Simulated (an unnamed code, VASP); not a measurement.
# One calculation of ZrSnTe4, two programs

```xyz
6
Lattice="5.9341 0.0000 0.0000 0.0000 5.9341 0.0000 0.0000 0.0000 6.1090" Properties=species:S:1:pos:R:3 pbc="T T T"
Zr    0.0000    0.0000    3.0545
Sn    0.0000    0.0000    0.0000
Te    0.0000    2.9670    0.0000
Te    2.9670    0.0000    0.0000
Te    0.0000    2.9670    3.0545
Te    2.9670    0.0000    3.0545
```

Alike in both runs: functional PBE; k mesh 6 × 6 × 6; occupations gaussian, width 0.1 eV; no spin polarisation.

The unnamed code relaxed the structure, and its values are those at the end. VASP's run is a single point on that final structure, the one shown.

|  | VASP | unnamed code |
| --- | --- | --- |
| version | VASP 6.6.1 | unnamed code |
| potentials or method | VASP PAW PBE potentials, release 64 (Zr_sv, Sn_d, Te) | scalar-relativistic, plane waves, PAW |
| plane-wave cutoff (eV) | 520 | 420 |
| valence electrons in the cell | 50 | 90 |

```tsv
	VASP	unnamed code	unnamed code less VASP
gap on the k mesh at the Fermi level (eV)	none	none	-
pressure (GPa)	0.0	0.0	+0.02
```

A gap of «none» marks a metal or a gap that the smearing closes. The functional is the same, so the differences come from potentials, cutoffs and numerics. VASP's potentials hold 50 valence electrons a cell and the unnamed code's 90, so a difference there can come from the potentials and not from the codes.

Neither program's run includes spin-orbit coupling.

Run times:

- unnamed code: 188 s of wall time on 1 thread of an Intel Xeon at 2.5 GHz (Skylake/Cascade Lake), started by `dft run input.yaml --threads 1 --pin off --max-ram 2560MiB --backend cpu --events-out ev --progress --plain --runs-dir out`.

Each time is that of a single run on a shared host, so it is rough. The unnamed code's time covers its whole relaxation, of 3 steps. The unnamed code was a development build.
